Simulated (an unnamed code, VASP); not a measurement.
BiB2Sb in VASP and in the unnamed code

POSCAR

```
BiB2Sb
1.0
    3.7932038770      0.0000000000      0.0000000000
    0.0000000000      3.7932038770      0.0000000000
    0.0000000000      0.0000000000      5.3645596107
Sb B Bi
1 2 1
Direct
    0.0000000000      0.0000000000      0.0000000000
    0.0000000000      0.5000000000      0.7618180394
    0.5000000000      0.0000000000      0.2381819606
    0.5000000000      0.5000000000      0.5000000000
```

Contents of INCAR.step1:

```
SYSTEM = BiB2Sb
ALGO = Normal ; EDIFF = 1E-4
ENCUT = 520 ; GGA = PE
ISMEAR = 0 ; LASPH = .TRUE.
LCHARG = .FALSE. ; LREAL = .FALSE.
LWAVE = .TRUE. ; NBANDS = 21
NELM = 100 ; PREC = Accurate
SIGMA = 0.01
```

INCAR.step2

```
SYSTEM = BiB2Sb
ALGO = Normal ; EDIFF = 1E-7
ENCUT = 520 ; ISIF = 2
ISMEAR = 0 ; ISTART = 1
LASPH = .TRUE. ; LCHARG = .FALSE.
LMIXTAU = .TRUE. ; LREAL = .FALSE.
LWAVE = .FALSE. ; METAGGA = R2SCAN
NBANDS = 21 ; NELM = 100
PREC = Accurate ; SIGMA = 0.01
```

File KPOINTS:

```
k-points
0
G
  6 6 6
  0 0 0
```

Input for the unnamed code:

```yaml
crystal:
  lattice:
    - [3.793203877, 0.0, 0.0]
    - [0.0, 3.793203877, 0.0]
    - [0.0, 0.0, 5.3645596107]
  atoms:
    - { symbol: Sb, position: [0.0, 0.0, 0.0] }
    - { symbol: B, position: [0.0, 0.5, 0.7618180394] }
    - { symbol: Bi, position: [0.5, 0.5, 0.5] }
    - { symbol: B, position: [0.5, 0.0, 0.2381819606] }
kpoints:
  mp_grid: { grid: [6, 6, 6] }
  band_path:
    path:
      - [0.0, 0.0, 0.0]
      - [0.0, 0.5, 0.0]
      - [0.5, 0.5, 0.0]
      - [0.0, 0.0, 0.5]
      - [0.0, 0.5, 0.5]
      - [0.5, 0.5, 0.5]
      - [0.0, 0.0, 0.205729]
      - [0.0, 0.0, 0.05]
    npoints: 1
hamiltonian:
  xc: r2scan
scf:
  occupations: { method: fixed }
  n_extra_bands: 5
output:
  forces: true
  stress: true
  eigenvalues: true
```

Alike in both runs: task single point; functional r2SCAN; k mesh 6 × 6 × 6; no spin polarisation.

|  | VASP | unnamed code |
| --- | --- | --- |
| version | VASP 6.6.1 | unnamed code |
| potentials or method | VASP PAW PBE potentials, release 64 (Sb, B, Bi_d) | plane waves, PAW |
| plane-wave cutoff (eV) | 520 | 500 |
| occupations | gaussian, width 0.01 eV | fixed |
| valence electrons in the cell | 26 | 36 |

```tsv
	VASP	unnamed code	unnamed code less VASP
gap on the k mesh at the Fermi level (eV)	0.76	0.75	-0.001
pressure (GPa)	0.2	0.0	-0.21
rms of the force components (eV/Å)	0.021	0.000	-0.0206
```

VASP's potentials were made for PBE, not for r2SCAN. VASP's potentials hold 26 valence electrons a cell and the unnamed code's 36, so a difference there can come from the potentials and not from the codes.

Neither program's run includes spin-orbit coupling.

Time and hardware:

- unnamed code: 11 s of wall time on 2 threads of an Arm Neoverse V1, started by `dft run input.yaml --threads 2 --pin off --max-ram 2764MiB --backend cpu --events-out ev --progress --plain --runs-dir out`.

Each run was timed once on a host shared with other jobs, which can slow it. A time includes anything else that the run computed. The unnamed code was a development build. These times show the scale of the cost.
